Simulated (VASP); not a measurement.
# SnC2 (I4/mmm) in VASP: a series of runs

Runs on SnC2. Level: PBE. Tasks: single point.

Everything below comes from runs of VASP 6.6.1. Logs are shortened: lines on timing, memory, paths and dates and some standing lists are left out, and cuts for length are marked.

### Step 1. The cell of the first run

Symmetry: I4/mmm, No. 139, tetragonal system. The conventional cell has a = 3.942 Å, b = 3.942 Å, c = 6.484 Å, α = 90.00°, β = 90.00°, γ = 90.00°. Within 3.4 Å of Sn (site symmetry 4/mmm) lie 10 C at 2.61 to 2.86 Å. C (site symmetry 4mm) has 1 C at 1.27 Å within 1.7 Å.

### Step 2. Single point, PBE

The input, INCAR:

```
ALGO = Normal
EDIFF = 1E-6
ENCUT = 1300
GGA = PE
GGA_COMPAT = F
ISIF = 2
ISMEAR = 0
LASPH = T
LCHARG = T
LELF = T
LREAL = F
LVHAR = T
LWAVE = F
NBANDS = 18
NELM = 120
PREC = Accurate
SIGMA = 0.01
```

The input, KPOINTS:

```
k-points
0
Gamma
  10 10 10
```

The input, POSCAR:

```
SnC2
1.0
   -1.9708068366      1.9708068366      3.2417870536
    1.9708068366     -1.9708068366      3.2417870536
    1.9708068366      1.9708068366     -3.2417870536
Sn C
1 2
Direct
    0.0000000000      0.0000000000      0.0000000000
    0.5977151014      0.5977151014      0.0000000000
    0.4022848986      0.4022848986      0.0000000000
```

Potentials or basis: VASP PAW PBE potentials, release 64 (Sn_d, C_h).

Run with:

```sh
$ cat potpaw_PBE.64/Sn_d/POTCAR potpaw_PBE.64/C_h/POTCAR > POTCAR
$ mpirun -np 1 vasp_std > vasp.out
```

OUTCAR:

```text
EDIFF = 1E-6
   ENCUT = 1300
   GGA = PE
   ISIF = 2
   ISMEAR = 0
   LASPH = T
   LREAL = F
   NELM = 120
   PREC = Accurate

 ion  position               nearest neighbor table
   1  0.000  0.000  0.000-   2 2.61   3 2.61
   2  0.598  0.598  0.000-   3 1.27   1 2.61
   3  0.402  0.402  0.000-   2 1.27   1 2.61

  LATTYP: Found a body centered tetragonal cell.
 ALAT       =     3.9416136732
 C/A-ratio  =     1.6449034951

  Lattice vectors:

 A1 = (  -1.9708068366,   1.9708068366,   3.2417870536)
 A2 = (   1.9708068366,  -1.9708068366,   3.2417870536)
 A3 = (   1.9708068366,   1.9708068366,  -3.2417870536)

Analysis of symmetry for initial positions (statically):
=====================================================================
 Subroutine PRICEL returns:
 Original cell was already a primitive cell.

 Routine SETGRP: Setting up the symmetry group for a
 body centered tetragonal supercell.

 Subroutine GETGRP returns: Found 16 space group operations
 (whereof 16 operations were pure point group operations)
 out of a pool of 16 trial point group operations.

The static configuration has the point symmetry D_4h.

Analysis of symmetry for dynamics (positions and initial velocities):
=====================================================================
 Subroutine PRICEL returns:
 Original cell was already a primitive cell.

 Routine SETGRP: Setting up the symmetry group for a
 body centered tetragonal supercell.

 Subroutine GETGRP returns: Found 16 space group operations
 (whereof 16 operations were pure point group operations)
 out of a pool of 16 trial point group operations.

The dynamic configuration has the point symmetry D_4h.

 Subroutine INISYM returns: Found 16 space group operations
 (whereof 16 operations are pure point group operations),
 and found     1 'primitive' translations

----------------------------------------------------------------------------------------

                                     Primitive cell

  volume of cell :      50.3654

  direct lattice vectors                    reciprocal lattice vectors
    -1.970806837  1.970806837  3.241787054     0.000000000  0.253703199  0.154235917
     1.970806837 -1.970806837  3.241787054     0.253703199  0.000000000  0.154235917
     1.970806837  1.970806837 -3.241787054     0.253703199  0.253703199  0.000000000

  length of vectors
     4.275200870  4.275200870  4.275200870     0.296907446  0.296907446  0.358790506

  position of ions in fractional coordinates (direct lattice)
     0.000000000  0.000000000  0.000000000
     0.597715101  0.597715101  0.000000000
     0.402284899  0.402284899  0.000000000

  ion indices of the primitive-cell ions
   primitive index   ion index
                 1           1
                 2           2
                 3           3

----------------------------------------------------------------------------------------

 KPOINTS: k-points

Automatic generation of k-mesh.
 Grid dimensions read from file:
 generate k-points for:   10   10   10

 Generating k-lattice:

  Cartesian coordinates                     Fractional coordinates (reciprocal lattice)
     0.000000000  0.025370320  0.015423592     0.100000000  0.000000000  0.000000000
     0.025370320  0.000000000  0.015423592     0.000000000  0.100000000  0.000000000
     0.025370320  0.025370320  0.000000000     0.000000000  0.000000000  0.100000000

  Length of vectors
     0.029690745  0.029690745  0.035879051

  Shift w.r.t. Gamma in fractional coordinates (k-lattice)
     0.000000000  0.000000000  0.000000000

 Subroutine IBZKPT returns following result:
 ===========================================

 Found    102 irreducible k-points:

 Following reciprocal coordinates:
            Coordinates               Weight
  0.000000  0.000000  0.000000      1.000000
  0.100000 -0.000000  0.000000      8.000000
  0.200000 -0.000000  0.000000      8.000000
  0.300000  0.000000  0.000000      8.000000
  0.400000 -0.000000  0.000000      8.000000
  0.500000  0.000000  0.000000      4.000000
[... 16 lines left out ...]
  0.300000  0.300000  0.000000      8.000000
  0.400000  0.300000  0.000000     16.000000
 [... further k-points ...]
   k-points           NKPTS =    102   k-points in BZ     NKDIM =    102   number of bands    NBANDS=     18
   number of dos      NEDOS =    301   number of ions     NIONS =      3
   total plane-waves  NPLWV = 125000
   dimension x,y,z NGX =    50 NGY =   50 NGZ =   50
   dimension x,y,z NGXF=   100 NGYF=  100 NGZF=  100
   ions per type =               1   2
   NGX,Y,Z   is equivalent  to a cutoff of  19.44, 19.44, 19.44 a.u.
   NGXF,Y,Z  is equivalent  to a cutoff of  38.89, 38.89, 38.89 a.u.
 SYSTEM =  unknown system
   PREC   = accura    normal or accurate (medium, high low for compatibility)
   ISTART =      0    job   : 0-new  1-cont  2-samecut
   ICHARG =      2    charge: 1-file 2-atom 10-const
   ISPIN  =      1    spin polarized calculation?
   LNONCOLLINEAR =      F non collinear calculations
   LSORBIT =      F    spin-orbit coupling
   LASPH  =      T    aspherical Exc in radial PAW
   ENCUT  = 1300.0 eV  95.55 Ry    9.77 a.u.  12.57 12.57 12.57*2*pi/ulx,y,z
   NELM   =    120;   NELMIN=  2; NELMDL= -5     # of ELM steps
   EDIFF  = 0.1E-05   stopping-criterion for ELM
   LREAL  =      F    real-space projection
   EDIFFG = 0.1E-04   stopping-criterion for IOM
   NSW    =      0    number of steps for IOM
   IBRION =     -1    ionic relax: 0-MD 1-quasi-New 2-CG
   NFREE  =      0    steps in history (QN), initial steepest desc. (CG)
   ISIF   =      2    stress and relaxation
   ISYM   =      2    0-nonsym 1-usesym 2-fastsym
   POTIM  = 0.5000    time-step for ionic-motion
   TEBEG  =    0.0;   TEEND  =   0.0 temperature during run
   PSTRESS=    0.0 pullay stress
   NELECT =      22.0000    total number of electrons
   NUPDOWN=      -1.0000    fix difference up-down
   EMIN   =  10.00;   EMAX   =-10.00  energy-range for DOS
   EFERMI =   0.00;   METHOD = LEGACY
   ISMEAR =     0;   SIGMA  =   0.01  broadening in eV -4-tet -1-fermi 0-gaus
   EFERMI_NEDOS =   21; number of points for ismear=-14 and -15
   IALGO  =     38    algorithm
   IMIX   =      4    mixing-type and parameters
     AMIX     =   0.40;   BMIX     =  1.00
     AMIX_MAG =   1.60;   BMIX_MAG =  1.00
  volume/ion in A,a.u.               =      16.79       113.29
  Fermi-wavevector in a.u.,A,eV,Ry     =   1.242143  2.347310 20.992684  1.542919
  Thomas-Fermi vector in A             =   2.376510
   LORBIT       =      0    0 simple, 1 ext, 2 COOP (PROOUT), +10 PAW based schemes
   GGA     = PE    functional components
   LHFCALC =     F    Hartree Fock is set to
   AEXX    =    0.0000 exact exchange contribution
   IVDW    =     0    specifies the selected vdW correction
   LEPSILON=     F    determine dielectric tensor
   LRPA    =     F    only Hartree local field effects (RPA)
 non-spin polarized calculation
 Gauss-broadening in eV      SIGMA  =   0.01
  energy-cutoff  :     1300.00
  volume of cell :       50.37
 maximum number of plane-waves:      5391
   NGX = 25   NGY = 25   NGZ = 25

 number of electron      22.0000001 magnetization

 Free energy of the ion-electron system (eV)
  ---------------------------------------------------
  ext. energy  EPLUGINS =         0.00000000
  ---------------------------------------------------
  free energy    TOTEN  =       -18.16846064 eV

  energy without entropy =      -18.16846064  energy(sigma->0) =      -18.16846064

 E-fermi :   6.0744     XC(G=0):  -9.9134

 val. band max:        6.0158648360   @ k =  -0.1000   0.1000   0.1000
 cond. band min:       6.5080830491   @ k =   0.5000   0.5000   0.0000
 fundamental gap:      0.4922182132
 Fermi energy:         6.0744151902

 k-point     1 :       0.0000    0.0000    0.0000
  band No.  band energies     occupation
      1     -15.6873      2.00000
      2     -15.6528      2.00000
      3     -15.6111      2.00000
      4     -15.6111      2.00000
      5     -15.5929      2.00000
      6      -9.4025      2.00000
[... 10 lines left out ...]
     17      12.7624      0.00000
     18      14.5411      0.00000

 k-point     2 :       0.1000   -0.0000    0.0000
  band No.  band energies     occupation
      1     -15.6854      2.00000
      2     -15.6541      2.00000
      3     -15.6113      2.00000
      4     -15.6102      2.00000
      5     -15.5922      2.00000
      6      -9.3562      2.00000
[... 10 lines left out ...]
     17      13.0379      0.00000
     18      15.0539      0.00000

 k-point     3 :       0.2000   -0.0000    0.0000
  band No.  band energies     occupation
      1     -15.6807      2.00000
      2     -15.6574      2.00000
      3     -15.6121      2.00000
      4     -15.6077      2.00000
      5     -15.5899      2.00000
      6      -9.2300      2.00000
[... 10 lines left out ...]
     17      13.5364      0.00000
     18      16.1831      0.00000

 k-point     4 :       0.3000    0.0000    0.0000
  band No.  band energies     occupation
      1     -15.6752      2.00000
      2     -15.6616      2.00000
      3     -15.6135      2.00000
      4     -15.6045      2.00000
      5     -15.5861      2.00000
      6      -9.0625      2.00000
[... 10 lines left out ...]
     17      14.1732      0.00000
     18      16.7829      0.00000

 k-point     5 :       0.4000   -0.0000    0.0000
  band No.  band energies     occupation
      1     -15.6713      2.00000
      2     -15.6650      2.00000
      3     -15.6148      2.00000
      4     -15.6019      2.00000
      5     -15.5825      2.00000
      6      -8.9159      2.00000
[... 10 lines left out ...]
     17      14.4685      0.00000
     18      16.8279      0.00000

 k-point     6 :       0.5000    0.0000    0.0000
  band No.  band energies     occupation
      1     -15.6698      2.00000
      2     -15.6663      2.00000
      3     -15.6154      2.00000
      4     -15.6009      2.00000
      5     -15.5810      2.00000
      6      -8.8568      2.00000
[... 10 lines left out ...]
     17      14.1406      0.00000
     18      17.3317      0.00000

 k-point     7 :       0.1000    0.1000    0.0000
  band No.  band energies     occupation
      1     -15.6837      2.00000
      2     -15.6553      2.00000
      3     -15.6106      2.00000
      4     -15.6090      2.00000
      5     -15.5921      2.00000
      6      -9.2887      2.00000
[... 10 lines left out ...]
     17      13.1587      0.00000
     18      15.8761      0.00000

 k-point     8 :       0.2000    0.1000    0.0000
  band No.  band energies     occupation
      1     -15.6789      2.00000
      2     -15.6591      2.00000
      3     -15.6108      2.00000
      4     -15.6069      2.00000
      5     -15.5900      2.00000
      6      -9.1507      2.00000
[... 10 lines left out ...]
     17      13.6497      0.00000
     18      16.9074      0.00000
[... 229 lines left out ...]
     17      15.5487      0.00000
     18      17.5729      0.00000

 k-point    20 :      -0.4000    0.2000   -0.0000
  band No.  band energies     occupation
      1     -15.6761      2.00000
      2     -15.6614      2.00000
      3     -15.6163      2.00000
      4     -15.6037      2.00000
      5     -15.5805      2.00000
      6      -8.8623      2.00000
[... 10 lines left out ...]
     17      16.0442      0.00000
     18      17.4479      0.00000

 k-point    21 :      -0.3000    0.2000    0.0000
  band No.  band energies     occupation
      1     -15.6711      2.00000
      2     -15.6660      2.00000
      3     -15.6165      2.00000
      4     -15.6052      2.00000
      5     -15.5827      2.00000
      6      -9.0077      2.00000
[... 10 lines left out ...]
     17      16.2514      0.00000
     18      17.1336      0.00000

 k-point    22 :      -0.2000    0.2000    0.0000
  band No.  band energies     occupation
      1     -15.6724      2.00000
      2     -15.6648      2.00000
      3     -15.6153      2.00000
      4     -15.6070      2.00000
      5     -15.5857      2.00000
      6      -9.1457      2.00000
[... 10 lines left out ...]
     17      15.7119      0.00000
     18      16.1744      0.00000

 k-point    23 :       0.3000    0.3000    0.0000
  band No.  band energies     occupation
      1     -15.6785      2.00000
      2     -15.6599      2.00000
      3     -15.6108      2.00000
      4     -15.6047      2.00000
      5     -15.5836      2.00000
      6      -8.7500      2.00000
[... 10 lines left out ...]
     17      16.2063      0.00000
     18      16.3320      0.00000

 k-point    24 :       0.4000    0.3000    0.0000
  band No.  band energies     occupation
      1     -15.6854      2.00000
      2     -15.6542      2.00000
      3     -15.6146      2.00000
      4     -15.6026      2.00000
      5     -15.5806      2.00000
      6      -8.6790      2.00000
[... 10 lines left out ...]
     17      16.5185      0.00000
     18      17.3007      0.00000

 [... further k-points ...]

------------------------ aborting loop because EDIFF is reached ----------------------------------------

  FORCE on cell =-STRESS in cart. coord.  units (eV):
  Direction    XX          YY          ZZ          XY          YZ          ZX
  --------------------------------------------------------------------------------------
  -------------------------------------------------------------------------------------
  Total        1.5615717      1.5615717      1.5491737      0.0000000     -0.0000000      0.0000000
  in kB       49.6752326     49.6752326     49.2808401      0.0000000     -0.0000000      0.0000000
  external PRESSURE =      49.5437684 kB  Pullay stress =       0.0000000 kB

 VOLUME and BASIS-vectors are now :
 -----------------------------------------------------------------------------
  energy-cutoff  :     1300.00
  volume of cell :       50.37
      direct lattice vectors                 reciprocal lattice vectors
    -1.970806837  1.970806837  3.241787054     0.000000000  0.253703199  0.154235917
     1.970806837 -1.970806837  3.241787054     0.253703199  0.000000000  0.154235917
     1.970806837  1.970806837 -3.241787054     0.253703199  0.253703199  0.000000000

 POSITION                                       TOTAL-FORCE (eV/Angst)
 -----------------------------------------------------------------------------------
      0.00000      0.00000      0.00000         0.000000      0.000000     -0.000000
      0.00000      0.00000      3.87533         0.000000      0.000000     -0.020520
      0.00000      0.00000      2.60824        -0.000000     -0.000000      0.020520
 -----------------------------------------------------------------------------------
    total drift:                                0.000000      0.000000     -0.000000

  FREE ENERGIE OF THE ION-ELECTRON SYSTEM (eV)
  ---------------------------------------------------
  free  energy   TOTEN  =       -18.1684606419 eV

  energy  without entropy=      -18.1684606419  energy(sigma->0) =      -18.16846064
```

Wall time 5.2 min (1 thread of Intel Xeon Platinum 8375C at 2.90GHz (Ice Lake), shared host); peak memory 0.58 GiB.

What came out:

- Free energy: -18.1685 eV
- Pressure: 5.0 GPa
- Largest force: 0.021 eV/Å
- Band gap on the k mesh: 0.49 eV (least direct gap 1.28 eV)

Forces in eV/Å, atoms in the order of the input:
```
Sn   0.000  0.000  0.000
C    0.000  0.000 -0.021
C    0.000  0.000  0.021
```

Caveat: the cell stands under pressure; spin-orbit coupling is left out, which moves the levels of the heavy elements. A k mesh can miss the band edges.

### Step 3. Single point, PBE

This run uses another cell than the first one, of 18.21 Å³/atom.

The input, INCAR:

```
PREC = Accurate ; ENCUT = 1300
EDIFF = 1E-6 ; ISMEAR = 0
SIGMA = 0.01 ; LREAL = F
LASPH = T ; NELM = 120
ALGO = Normal ; ISIF = 2
LWAVE = F ; LCHARG = T
GGA = PE ; LELF = T
LVHAR = T ; NBANDS = 18
GGA_COMPAT = F
```

The input, KPOINTS:

```
regular mesh
0
Gamma
  10 10 10
```

The input, POSCAR:

```
SnC2
1.0
   -2.0350734384      2.0350734384      3.2980090786
    2.0350734384     -2.0350734384      3.2980090786
    2.0350734384      2.0350734384     -3.2980090786
Sn C
1 2
Direct
    0.0000000000      0.0000000000      0.0000000000
    0.5962717205      0.5962717205      0.0000000000
    0.4037282795      0.4037282795      0.0000000000
```

Potentials or basis: VASP PAW PBE potentials, release 64 (Sn_d, C_h).

Run with:

```sh
$ cat potpaw_PBE.64/Sn_d/POTCAR potpaw_PBE.64/C_h/POTCAR > POTCAR
$ mpirun -np 1 vasp_std > vasp.out
```

It took 7.4 min on 1 thread of Intel Xeon Platinum 8488C (Sapphire Rapids), shared host; peak memory 0.65 GiB.

It converged, with:

```
Free energy            : -18.2309 eV
Pressure               : 0.0 GPa
Largest force          : 0.020 eV/Å
Band gap on the k mesh : 0.94 eV (least direct gap 1.70 eV)
```

Forces in eV/Å, atoms in the order of the input:
```
Sn   0.000  0.000  0.000
C    0.000  0.000 -0.020
C    0.000  0.000  0.020
```

Levels at points of the mesh, in eV from the valence-band top:
```csv
k point,band 8,band 9,band 10,band 11,band 12,band 13,band 14,band 15
"(0.00, 0.00, 0.00)",-4.54,-3.15,-3.15,-0.23,2.86,2.86,3.03,4.49
"(0.50, 0.00, 0.00)",-4.21,-3.91,-3.01,-0.79,0.94,2.03,2.69,4.96
"(0.50, 0.50, 0.00)",-5.61,-5.49,-4.20,-0.90,1.11,3.96,4.16,4.18
"(0.50, 0.50, 0.50)",-5.94,-4.03,-4.03,-1.44,4.55,4.76,4.87,4.87
```

Caveat: spin-orbit coupling is left out, which moves the levels of the heavy elements.
